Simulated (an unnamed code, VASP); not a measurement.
# Two plane-wave programs on Al3B2As

```xyz
6
Lattice="3.6123 0.0000 0.0000 -1.8062 3.1284 0.0000 0.0000 0.0000 8.4040" Properties=species:S:1:pos:R:3 pbc="T T T"
Al    0.0000    2.0856    4.2020
Al    1.8062    1.0428    4.2020
Al    0.0000    0.0000    0.0000
B     0.0000    0.0000    6.0029
B     0.0000    0.0000    2.4010
As    0.0000    0.0000    4.2020
```

Alike in both runs: task relaxation of cell and atoms; functional PBE; k mesh 6 × 6 × 2; occupations gaussian, width 0.1 eV; no spin polarisation.

```csv
,VASP,unnamed code
version,VASP 6.6.1,unnamed code
potentials or method,"VASP PAW PBE potentials, release 64 (Al, B, As), cutoff 600 eV","scalar-relativistic, plane waves, PAW"
valence electrons in the cell,20,30
```

The unnamed code gave:

| Quantity | Value |
| --- | --- |
| gap on the k mesh at the Fermi level, each at its own relaxed structure (eV) | none |
| relaxed volume (Å³/atom) | 25.38 |
| relaxed cell length with the largest relative difference (Å) | 4.803 |

Problem. What did VASP give for the same quantities?

Solution. gap on the k mesh at the Fermi level, each at its own relaxed structure (eV): none; relaxed volume (Å³/atom): 25.47; relaxed cell length with the largest relative difference (Å): 4.810.

A gap of «none» marks a metal or a gap that the smearing closes. VASP's potentials hold 20 valence electrons a cell and the unnamed code's 30, so a difference there can come from the potentials and not from the codes.

The k mesh is coarse, so the values compare programs but aren't converged. Noted on VASP's run: the volume moved by over 15 %.

How long it took:

- unnamed code: 45 s of wall time on 1 thread of an Arm Neoverse V1, started by `dft run input.yaml --threads 1 --pin off --max-ram 2560MiB --backend cpu --events-out ev --progress --plain --runs-dir out`.

Each run was timed once on a shared host, so it is rough. The unnamed code's time covers its whole relaxation, of 15 steps. The unnamed code was a development build. These times show the scale of the cost.
